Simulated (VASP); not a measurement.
Here is a VASP 6.6.1 calculation.

The input POSCAR:

```
AlGaN2
1.0
    2.9225650159      0.0000000000      0.0000000000
    0.0000000000      2.9225650159      0.0000000000
    0.0000000000      0.0000000000      4.1372293906
Al N Ga
1 2 1
Direct
    0.0000000000      0.0000000000      0.0000000000
    0.0000000000      0.0000000000      0.5000000000
    0.5000000000      0.5000000000      0.0000000000
    0.5000000000      0.5000000000      0.5000000000
```

Contents of INCAR.step1:

```
PREC = Accurate
ENCUT = 500
EDIFF = 1E-8
ISMEAR = 0
SIGMA = 0.01
LREAL = False
LASPH = True
NELM = 100
ALGO = Normal
LWAVE = True
LCHARG = False
```

Contents of INCAR.step2:

```
PREC = Accurate
ENCUT = 500
EDIFF = 1E-8
ISMEAR = 0
SIGMA = 0.01
LREAL = False
LASPH = True
NELM = 1
ALGO = Exact
LWAVE = True
LCHARG = False
NBANDS = 59
LOPTICS = True
ISTART = 1
```

INCAR.step3

```
PREC = Accurate
ENCUT = 500
EDIFF = 1E-8
ISMEAR = 0
SIGMA = 0.01
LREAL = False
LASPH = True
ALGO = EVGW0
LWAVE = False
LCHARG = False
NELMGW = 1
NBANDS = 59
ENCUTGW = 100.0
NOMEGA = 48
PRECFOCK = Fast
ISTART = 1
NBANDSGW = 21
```

File KPOINTS:

```
Automatic mesh
0
Gamma
  4 4 2
```

Potentials or basis: VASP PAW LDA potentials, release 64 (Al_GW, N_GW, Ga_d_GW).

Command:

```sh
$ cat potpaw_LDA.64/Al_GW/POTCAR potpaw_LDA.64/N_GW/POTCAR potpaw_LDA.64/Ga_d_GW/POTCAR > POTCAR
$ cp INCAR.step1 INCAR
$ mpirun -np 1 vasp_std > vasp.out
$ cp INCAR.step2 INCAR
$ mpirun -np 1 vasp_std > vasp.out
$ cp INCAR.step3 INCAR
$ mpirun -np 1 vasp_std > vasp.out
```

(1) Estimate the quasiparticle gap.

(2) Predict the least direct quasiparticle gap.

(3) Predict the least direct gap of the starting levels on the mesh.

(4) Estimate the band gap of the starting levels on the mesh.

Results:

(1) 2.34 eV.

(2) 3.40 eV.

(3) 2.17 eV.

(4) 0.96 eV.

Caveat: the k points lie up to 0.76 Å⁻¹ apart; bands, screening cutoff and mesh are small and nothing is extrapolated, so the quasiparticle values aren't converged.

Timing: the VASP run behind this (4 atoms in its input) took 68 s on one MPI rank of Intel Xeon 6975P-C (Granite Rapids). The host was shared with other jobs, which can slow a run.
